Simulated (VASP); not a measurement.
V2GeO2:

```
V Ge O
1.0
     3.30000    0.00000    0.00000
    -1.65000    2.85788    0.00000
     0.00000    0.00000    6.57000
V Ge O
2 1 2
Direct
  0.33333 0.66667 0.29000
  0.66667 0.33333 0.71000
  0.00000 0.00000 0.00000
  0.66667 0.33333 0.37000
  0.33333 0.66667 0.63000
```

| Property | Result |
| --- | --- |
| Program | VASP 6.6.1 |
| Task | relaxation of cell and atoms |
| Functional | PBE |
| Potentials or basis | VASP PAW PBE potentials, release 64 (V_sv, Ge_d, O) |
| Cutoff | 600 eV |
| k mesh | 4 × 4 × 2 |
| Occupations | gaussian, width 0.15 eV |
| Spin | collinear spin, ferromagnetic start |
| Starting moments | [2.0, 2.0, 0.0, 0.0, 0.0] μB |

At the start: pressure -1.4 GPa; volume 12.39 Å³/atom.

Where does the relaxation end?

Over 23 steps the energy falls by 98.1 meV/atom and the volume is 13.07 Å³/atom (+5.5 %); space group P-3m1 (No. 164, to 0.1 Å) before and after; moment 3.37 μB per cell.

Step by step:
| step | energy change (eV) | largest force (eV/Å) | pressure (GPa) | volume (Å³) |
| --- | --- | --- | --- | --- |
| 1 | 0.0000 | 0.7038 | -1.37 | 61.96 |
| 2 | -0.1842 | 0.4539 | 3.28 | 60.96 |
| 3 | -0.1922 | 0.4775 | 4.59 | 60.69 |
| 4 | -0.2353 | 0.2536 | -2.68 | 63.45 |
| 5 | -0.2436 | 0.2736 | -0.72 | 62.64 |
| 6 | -0.2532 | 0.2177 | -0.31 | 62.36 |
| 7 | -0.2699 | 0.4514 | 1.30 | 61.52 |
| 8 | -0.2710 | 0.5666 | 1.83 | 61.19 |
| 9 | -0.2745 | 0.5819 | 1.92 | 61.19 |
| 10 | -0.2849 | 0.6215 | 1.96 | 61.17 |
| 11 | -0.3056 | 0.6717 | 2.10 | 61.14 |
| 12 | -0.3348 | 0.7450 | 2.50 | 61.04 |
| 13 | -0.2929 | 1.0017 | 3.75 | 60.68 |
| 14 | -0.3374 | 0.8065 | 2.67 | 60.97 |
| 15 | -0.3722 | 0.6934 | 2.10 | 61.56 |
| 16 | -0.4224 | 0.4004 | 0.97 | 63.26 |
| 17 | -0.4233 | 0.3706 | 0.97 | 63.46 |
| 18 | -0.4431 | 0.3961 | 0.17 | 63.97 |
| 19 | -0.4697 | 0.4691 | -2.29 | 65.52 |
| 20 | -0.4820 | 0.3113 | -1.27 | 65.42 |
| 21 | -0.4896 | 0.0170 | 0.53 | 65.24 |
| 22 | -0.4898 | 0.0463 | 0.31 | 65.26 |
| 23 | -0.4906 | 0.0351 | 0.32 | 65.34 |

Final structure:
```cif
data_structure
_symmetry_space_group_name_H-M 'P 1'
_symmetry_Int_Tables_number 1
_cell_length_a 3.0885
_cell_length_b 3.0885
_cell_length_c 7.9097
_cell_angle_alpha 90.000
_cell_angle_beta 90.000
_cell_angle_gamma 120.000
_cell_volume 65.34
loop_
_atom_site_label
_atom_site_type_symbol
_atom_site_fract_x
_atom_site_fract_y
_atom_site_fract_z
_atom_site_occupancy
V1 V 0.33333 0.66667 0.25872 1
V2 V 0.66667 0.33333 0.74128 1
Ge1 Ge 0.00000 0.00000 0.00000 1
O1 O 0.66667 0.33333 0.34754 1
O2 O 0.33333 0.66667 0.65246 1
```

Caveat: the k points lie up to 0.59 Å⁻¹ apart in the final cell; a cell axis changed by over 15 % at a fixed basis, so the end point is rough; the relaxation stopped at a loose force limit of 0.08 eV/Å, so its end isn't a converged minimum.

Run time: the PBE cell relaxation behind this (5 atoms in its input) took 19 min on one MPI rank of virtual AMD Turin. The command was `mpirun -np 1 vasp_std > vasp.out`. The host was shared, so the time is rough.
